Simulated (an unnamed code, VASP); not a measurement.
## Bi in VASP and in the unnamed code

```
Bi
1.0
     2.27300    1.31232    3.95400
    -2.27300    1.31232    3.95400
     0.00000   -2.62463    3.95400
Bi
2
Cartesian
  0.0000 0.0000 2.7744
  0.0000 0.0000 9.0876
```

Alike in both runs: task single point; functional PBEsol; k mesh 12 × 12 × 12; occupations gaussian, width 0.15 eV; no spin polarisation.

|  | VASP | unnamed code |
| --- | --- | --- |
| version | VASP 6.6.1 | unnamed code |
| potentials or method | VASP PAW PBE potentials, release 64 (Bi_d) | scalar-relativistic, plane waves, PAW |
| plane-wave cutoff (eV) | 520 | 420 |
| valence electrons in the cell | 30 | 30 |

|  | VASP | unnamed code | unnamed code less VASP |
| --- | --- | --- | --- |
| gap on the k mesh at the Fermi level (eV) | none | none | - |
| pressure (GPa) | -0.7 | -0.6 | +0.06 |
| traceless stress, the component that is largest in VASP (GPa) | 0.10 | 0.10 | -0.002 |
| rms of the force components (eV/Å) | 0.075 | 0.071 | -0.0035 |

VASP's potentials were made for PBE, not for PBEsol. Atom by atom the forces differ by 0.004 eV/Å (rms over components). A gap of «none» marks a metal or a gap that the smearing closes.

Spin-orbit coupling is off throughout.

How long it took:

- unnamed code: 14 s of wall time on 1 thread of an Arm Neoverse V1, started by `dft run input.yaml --threads 1 --pin off --max-ram 2560MiB --backend cpu --events-out ev --progress --plain --runs-dir out`.

Each time is that of a single run on a host shared with other jobs, which can slow it. A time includes anything else that the run computed. The unnamed code was a development build.
